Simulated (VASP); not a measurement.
# Cs2ScCd2 (I4/mmm) in VASP: single point with PBE

Aim: the single point of Cs2ScCd2 with PBE.

Everything below comes from runs of VASP 6.6.1. Logs are shortened: lines on timing, memory, paths and dates and some standing lists are left out, and cuts for length are marked.

### Step 1. The cell of the first run

Symmetry: I4/mmm, No. 139, tetragonal system. The conventional cell has a = 6.703 Å, b = 6.703 Å, c = 11.750 Å, α = 90.00°, β = 90.00°, γ = 90.00°. Within 4.6 Å of Cs (site symmetry 4mm) lie 1 Cs at 3.54 Å and 4 Cd at 3.55 Å and 1 Sc at 4.11 Å. Sc (site symmetry 4/mmm) has 10 Cs at 4.11 to 5.06 Å and 8 Cd at 4.46 Å within 5.4 Å. Cd (site symmetry -4m2) has 4 Cs at 3.55 Å and 4 Sc at 4.46 Å and 4 Cd at 4.74 Å within 4.8 Å.

The cell was generated, and may not be a known phase.

### Step 2. Single point, PBE

File INCAR:

```
ALGO = Normal ; EDIFF = 1E-6
ENCUT = 500 ; GGA = PE
GGA_COMPAT = F ; ISIF = 2
ISMEAR = 0 ; LASPH = T
LCHARG = T ; LELF = T
LREAL = F ; LVHAR = T
LWAVE = F ; NBANDS = 34
NELM = 120 ; PREC = Accurate
SIGMA = 0.2
```

File KPOINTS:

```
k-points
0
Gamma
  4 4 4
```

File POSCAR:

```
Cs2ScCd2
1.0
   -3.3515969570      3.3515969570      5.8748864061
    3.3515969570     -3.3515969570      5.8748864061
    3.3515969570      3.3515969570     -5.8748864061
Cs Sc Cd
2 1 2
Direct
    0.1504332325      0.1504332325      0.0000000000
    0.8495667675      0.8495667675      0.0000000000
    0.5000000000      0.5000000000      0.0000000000
    0.7500000000      0.2500000000      0.5000000000
    0.2500000000      0.7500000000      0.5000000000
```

Potentials or basis: VASP PAW PBE potentials, release 64 (Cs_sv, Sc_sv, Cd).

On the command line:

```sh
> cat potpaw_PBE.64/Cs_sv/POTCAR potpaw_PBE.64/Sc_sv/POTCAR potpaw_PBE.64/Cd/POTCAR > POTCAR
> mpirun -np 1 vasp_std > vasp.out
```

OUTCAR:

```text
EDIFF = 1E-6
   ENCUT = 500
   GGA = PE
   ISIF = 2
   ISMEAR = 0
   LASPH = T
   LREAL = F
   NELM = 120
   PREC = Accurate

 ion  position               nearest neighbor table
   1  0.150  0.150  0.000-
   2  0.850  0.850  0.000-
   3  0.500  0.500  0.000-
   4  0.750  0.250  0.500-
   5  0.250  0.750  0.500-

  LATTYP: Found a body centered tetragonal cell.
 ALAT       =     6.7031939140
 C/A-ratio  =     1.7528618391

  Lattice vectors:

 A1 = (  -3.3515969570,   3.3515969570,   5.8748864061)
 A2 = (   3.3515969570,  -3.3515969570,   5.8748864061)
 A3 = (   3.3515969570,   3.3515969570,  -5.8748864061)

Analysis of symmetry for initial positions (statically):
=====================================================================
 Subroutine PRICEL returns:
 Original cell was already a primitive cell.

 Routine SETGRP: Setting up the symmetry group for a
 body centered tetragonal supercell.

 Subroutine GETGRP returns: Found 16 space group operations
 (whereof 16 operations were pure point group operations)
 out of a pool of 16 trial point group operations.

The static configuration has the point symmetry D_4h.

Analysis of symmetry for dynamics (positions and initial velocities):
=====================================================================
 Subroutine PRICEL returns:
 Original cell was already a primitive cell.

 Routine SETGRP: Setting up the symmetry group for a
 body centered tetragonal supercell.

 Subroutine GETGRP returns: Found 16 space group operations
 (whereof 16 operations were pure point group operations)
 out of a pool of 16 trial point group operations.

The dynamic configuration has the point symmetry D_4h.

 Subroutine INISYM returns: Found 16 space group operations
 (whereof 16 operations are pure point group operations),
 and found     1 'primitive' translations

----------------------------------------------------------------------------------------

                                     Primitive cell

  volume of cell :     263.9751

  direct lattice vectors                    reciprocal lattice vectors
    -3.351596957  3.351596957  5.874886406     0.000000000  0.149182615  0.085108029
     3.351596957 -3.351596957  5.874886406     0.149182615  0.000000000  0.085108029
     3.351596957  3.351596957 -5.874886406     0.149182615  0.149182615  0.000000000

  length of vectors
     7.548555796  7.548555796  7.548555796     0.171752232  0.171752232  0.210976078

  position of ions in fractional coordinates (direct lattice)
     0.150433232  0.150433232  0.000000000
     0.849566768  0.849566768  0.000000000
     0.500000000  0.500000000  0.000000000
     0.750000000  0.250000000  0.500000000
     0.250000000  0.750000000  0.500000000

  ion indices of the primitive-cell ions
   primitive index   ion index
                 1           1
                 2           2
                 3           3
                 4           4
                 5           5

----------------------------------------------------------------------------------------

 KPOINTS: k-points

Automatic generation of k-mesh.
 Grid dimensions read from file:
 generate k-points for:    4    4    4

 Generating k-lattice:

  Cartesian coordinates                     Fractional coordinates (reciprocal lattice)
     0.000000000  0.037295654  0.021277007     0.250000000  0.000000000  0.000000000
     0.037295654  0.000000000  0.021277007     0.000000000  0.250000000  0.000000000
     0.037295654  0.037295654  0.000000000     0.000000000  0.000000000  0.250000000

  Length of vectors
     0.042938058  0.042938058  0.052744020

  Shift w.r.t. Gamma in fractional coordinates (k-lattice)
     0.000000000  0.000000000  0.000000000

 Subroutine IBZKPT returns following result:
 ===========================================

 Found     13 irreducible k-points:

 Following reciprocal coordinates:
            Coordinates               Weight
  0.000000  0.000000  0.000000      1.000000
  0.250000  0.000000 -0.000000      8.000000
  0.500000  0.000000 -0.000000      4.000000
  0.250000  0.250000 -0.000000      8.000000
  0.500000  0.250000 -0.000000     16.000000
 -0.250000  0.250000  0.000000      4.000000
  0.500000  0.500000 -0.000000      2.000000
  0.250000  0.250000  0.250000      2.000000
 -0.250000  0.250000  0.250000      4.000000
  0.500000  0.500000  0.250000      4.000000
 -0.250000  0.500000  0.250000      8.000000
 -0.250000 -0.250000  0.250000      2.000000
  0.500000  0.500000  0.500000      1.000000
   k-points           NKPTS =     13   k-points in BZ     NKDIM =     13   number of bands    NBANDS=     34
   number of dos      NEDOS =    301   number of ions     NIONS =      5
   total plane-waves  NPLWV = 175616
   dimension x,y,z NGX =    56 NGY =   56 NGZ =   56
   dimension x,y,z NGXF=   112 NGYF=  112 NGZF=  112
   ions per type =               2   1   2
   NGX,Y,Z   is equivalent  to a cutoff of  12.33, 12.33, 12.33 a.u.
   NGXF,Y,Z  is equivalent  to a cutoff of  24.67, 24.67, 24.67 a.u.
 SYSTEM =  unknown system
   PREC   = accura    normal or accurate (medium, high low for compatibility)
   ISTART =      0    job   : 0-new  1-cont  2-samecut
   ICHARG =      2    charge: 1-file 2-atom 10-const
   ISPIN  =      1    spin polarized calculation?
   LNONCOLLINEAR =      F non collinear calculations
   LSORBIT =      F    spin-orbit coupling
   LASPH  =      T    aspherical Exc in radial PAW
   ENCUT  =  500.0 eV  36.75 Ry    6.06 a.u.  13.76 13.76 13.76*2*pi/ulx,y,z
   NELM   =    120;   NELMIN=  2; NELMDL= -5     # of ELM steps
   EDIFF  = 0.1E-05   stopping-criterion for ELM
   LREAL  =      F    real-space projection
   EDIFFG = 0.1E-04   stopping-criterion for IOM
   NSW    =      0    number of steps for IOM
   IBRION =     -1    ionic relax: 0-MD 1-quasi-New 2-CG
   NFREE  =      0    steps in history (QN), initial steepest desc. (CG)
   ISIF   =      2    stress and relaxation
   ISYM   =      2    0-nonsym 1-usesym 2-fastsym
   POTIM  = 0.5000    time-step for ionic-motion
   TEBEG  =    0.0;   TEEND  =   0.0 temperature during run
   PSTRESS=    0.0 pullay stress
   NELECT =      53.0000    total number of electrons
   NUPDOWN=      -1.0000    fix difference up-down
   EMIN   =  10.00;   EMAX   =-10.00  energy-range for DOS
   EFERMI =   0.00;   METHOD = LEGACY
   ISMEAR =     0;   SIGMA  =   0.20  broadening in eV -4-tet -1-fermi 0-gaus
   EFERMI_NEDOS =   21; number of points for ismear=-14 and -15
   IALGO  =     38    algorithm
   IMIX   =      4    mixing-type and parameters
     AMIX     =   0.40;   BMIX     =  1.00
     AMIX_MAG =   1.60;   BMIX_MAG =  1.00
  volume/ion in A,a.u.               =      52.80       356.28
  Fermi-wavevector in a.u.,A,eV,Ry     =   0.958618  1.811526 12.503064  0.918949
  Thomas-Fermi vector in A             =   2.087742
   LORBIT       =      0    0 simple, 1 ext, 2 COOP (PROOUT), +10 PAW based schemes
   GGA     = PE    functional components
   LHFCALC =     F    Hartree Fock is set to
   AEXX    =    0.0000 exact exchange contribution
   IVDW    =     0    specifies the selected vdW correction
   LEPSILON=     F    determine dielectric tensor
   LRPA    =     F    only Hartree local field effects (RPA)
 non-spin polarized calculation
 Gauss-broadening in eV      SIGMA  =   0.20
  energy-cutoff  :      500.00
  volume of cell :      263.98
 maximum number of plane-waves:      6750
   NGX = 27   NGY = 27   NGZ = 27

 number of electron      53.0000000 magnetization

 Free energy of the ion-electron system (eV)
  ---------------------------------------------------
  ext. energy  EPLUGINS =         0.00000000
  ---------------------------------------------------
  free energy    TOTEN  =        -5.92676342 eV

  energy without entropy =       -5.72497275  energy(sigma->0) =       -5.82586809

 E-fermi :   1.0115     XC(G=0):  -7.3121

 val. band max:        1.0069284327   @ k =   0.2500   0.0000  -0.0000
 cond. band min:       1.0376463846   @ k =   0.5000   0.0000  -0.0000
 fundamental gap:      0.0307179518
 Fermi energy:         1.0114791553

 k-point     1 :       0.0000    0.0000    0.0000
  band No.  band energies     occupation
      1     -50.2642      2.00000
      2     -28.8998      2.00000
      3     -28.8998      2.00000
      4     -28.7993      2.00000
      5     -22.0965      2.00000
      6     -21.9226      2.00000
[... 26 lines left out ...]
     33       2.0428      0.00000
     34       2.5760      0.00000

 k-point     2 :       0.2500    0.0000   -0.0000
  band No.  band energies     occupation
      1     -50.2642      2.00000
      2     -28.8998      2.00000
      3     -28.8998      2.00000
      4     -28.7993      2.00000
      5     -22.0943      2.00000
      6     -21.9245      2.00000
[... 26 lines left out ...]
     33       2.0683      0.00000
     34       2.5656      0.00000

 k-point     3 :       0.5000    0.0000   -0.0000
  band No.  band energies     occupation
      1     -50.2642      2.00000
      2     -28.8998      2.00000
      3     -28.8998      2.00000
      4     -28.7993      2.00000
      5     -22.0920      2.00000
      6     -21.9264      2.00000
[... 26 lines left out ...]
     33       1.6718      0.00000
     34       2.6612      0.00000

 k-point     4 :       0.2500    0.2500   -0.0000
  band No.  band energies     occupation
      1     -50.2642      2.00000
      2     -28.8998      2.00000
      3     -28.8998      2.00000
      4     -28.7993      2.00000
      5     -22.0921      2.00000
      6     -21.9264      2.00000
[... 26 lines left out ...]
     33       1.8777      0.00000
     34       2.6054      0.00000

 k-point     5 :       0.5000    0.2500   -0.0000
  band No.  band energies     occupation
      1     -50.2642      2.00000
      2     -28.8998      2.00000
      3     -28.8998      2.00000
      4     -28.7993      2.00000
      5     -22.0918      2.00000
      6     -21.9261      2.00000
[... 26 lines left out ...]
     33       2.1433      0.00000
     34       2.7138      0.00000

 k-point     6 :      -0.2500    0.2500    0.0000
  band No.  band energies     occupation
      1     -50.2642      2.00000
      2     -28.8998      2.00000
      3     -28.8998      2.00000
      4     -28.7993      2.00000
      5     -22.0941      2.00000
      6     -21.9243      2.00000
[... 26 lines left out ...]
     33       2.4391      0.00000
     34       2.5063      0.00000

 k-point     7 :       0.5000    0.5000   -0.0000
  band No.  band energies     occupation
      1     -50.2642      2.00000
      2     -28.8998      2.00000
      3     -28.8998      2.00000
      4     -28.7993      2.00000
      5     -22.0916      2.00000
      6     -21.9259      2.00000
[... 26 lines left out ...]
     33       2.3620      0.00000
     34       2.4664      0.00000

 k-point     8 :       0.2500    0.2500    0.2500
  band No.  band energies     occupation
      1     -50.2642      2.00000
      2     -28.8998      2.00000
      3     -28.8998      2.00000
      4     -28.7993      2.00000
      5     -22.0916      2.00000
      6     -21.9259      2.00000
[... 26 lines left out ...]
     33       1.8788      0.00000
     34       2.3357      0.00000

 k-point     9 :      -0.2500    0.2500    0.2500
  band No.  band energies     occupation
      1     -50.2642      2.00000
      2     -28.8998      2.00000
      3     -28.8998      2.00000
      4     -28.7993      2.00000
      5     -22.0921      2.00000
      6     -21.9263      2.00000
[... 26 lines left out ...]
     33       1.8855      0.00000
     34       2.7781      0.00000

 k-point    10 :       0.5000    0.5000    0.2500
  band No.  band energies     occupation
      1     -50.2642      2.00000
      2     -28.8998      2.00000
      3     -28.8998      2.00000
      4     -28.7993      2.00000
      5     -22.0901      2.00000
      6     -21.9284      2.00000
[... 26 lines left out ...]
     33       2.2051      0.00000
     34       2.8110      0.00000

 k-point    11 :      -0.2500    0.5000    0.2500
  band No.  band energies     occupation
      1     -50.2642      2.00000
      2     -28.8998      2.00000
      3     -28.8998      2.00000
      4     -28.7993      2.00000
      5     -22.0903      2.00000
      6     -21.9287      2.00000
[... 26 lines left out ...]
     33       2.4143      0.00000
     34       2.9406      0.00000

 k-point    12 :      -0.2500   -0.2500    0.2500
  band No.  band energies     occupation
      1     -50.2642      2.00000
      2     -28.8998      2.00000
      3     -28.8998      2.00000
      4     -28.7993      2.00000
      5     -22.0926      2.00000
      6     -21.9268      2.00000
[... 26 lines left out ...]
     33       2.4877      0.00000
     34       2.7605      0.00000

 k-point    13 :       0.5000    0.5000    0.5000
  band No.  band energies     occupation
      1     -50.2642      2.00000
      2     -28.8998      2.00000
      3     -28.8998      2.00000
      4     -28.7993      2.00000
      5     -22.0886      2.00000
      6     -21.9310      2.00000
[... 26 lines left out ...]
     33       3.2172      0.00000
     34       3.2255      0.00000

------------------------ aborting loop because EDIFF is reached ----------------------------------------

  FORCE on cell =-STRESS in cart. coord.  units (eV):
  Direction    XX          YY          ZZ          XY          YZ          ZX
  --------------------------------------------------------------------------------------
  -------------------------------------------------------------------------------------
  Total        0.3236469      0.3236469      0.1027550      0.0000000      0.0000000      0.0000000
  in kB        1.9643507      1.9643507      0.6236636      0.0000000      0.0000000      0.0000000
  external PRESSURE =       1.5174550 kB  Pullay stress =       0.0000000 kB

 VOLUME and BASIS-vectors are now :
 -----------------------------------------------------------------------------
  energy-cutoff  :      500.00
  volume of cell :      263.98
      direct lattice vectors                 reciprocal lattice vectors
    -3.351596957  3.351596957  5.874886406     0.000000000  0.149182615  0.085108029
     3.351596957 -3.351596957  5.874886406     0.149182615  0.000000000  0.085108029
     3.351596957  3.351596957 -5.874886406     0.149182615  0.149182615  0.000000000

 POSITION                                       TOTAL-FORCE (eV/Angst)
 -----------------------------------------------------------------------------------
      0.00000      0.00000      1.76756        -0.000000     -0.000000      0.055623
      0.00000      0.00000      9.98222         0.000000      0.000000     -0.055623
      0.00000      0.00000      5.87489        -0.000000     -0.000000      0.000000
      0.00000      3.35160      2.93744        -0.000000     -0.000000     -0.000000
      3.35160      0.00000      2.93744        -0.000000     -0.000000      0.000000
 -----------------------------------------------------------------------------------
    total drift:                               -0.000000     -0.000000      0.000000

  FREE ENERGIE OF THE ION-ELECTRON SYSTEM (eV)
  ---------------------------------------------------
  free  energy   TOTEN  =        -5.9267634204 eV

  energy  without entropy=       -5.7249727547  energy(sigma->0) =       -5.82586809
```

It took 2.1 min on 1 thread of Intel Xeon (Emerald Rapids), shared host; peak memory 0.49 GiB.

What came out:

```yaml
Free_energy: -5.9268 eV
Pressure: 0.2 GPa
Largest_force: 0.056 eV/Å
Band_gap_on_the_k_mesh: zero (an odd number of electrons rules out a gap without spin polarisation)
```

Forces in eV/Å, atoms in the order of the input:
```
Cs   0.000  0.000  0.056
Cs   0.000  0.000 -0.056
Sc   0.000  0.000  0.000
Cd   0.000  0.000  0.000
Cd   0.000  0.000  0.000
```

Caveat: spin-orbit coupling is left out, which moves the levels of the heavy elements.

The gap in the log of VASP goes by the Fermi energy; the results here count the filled bands.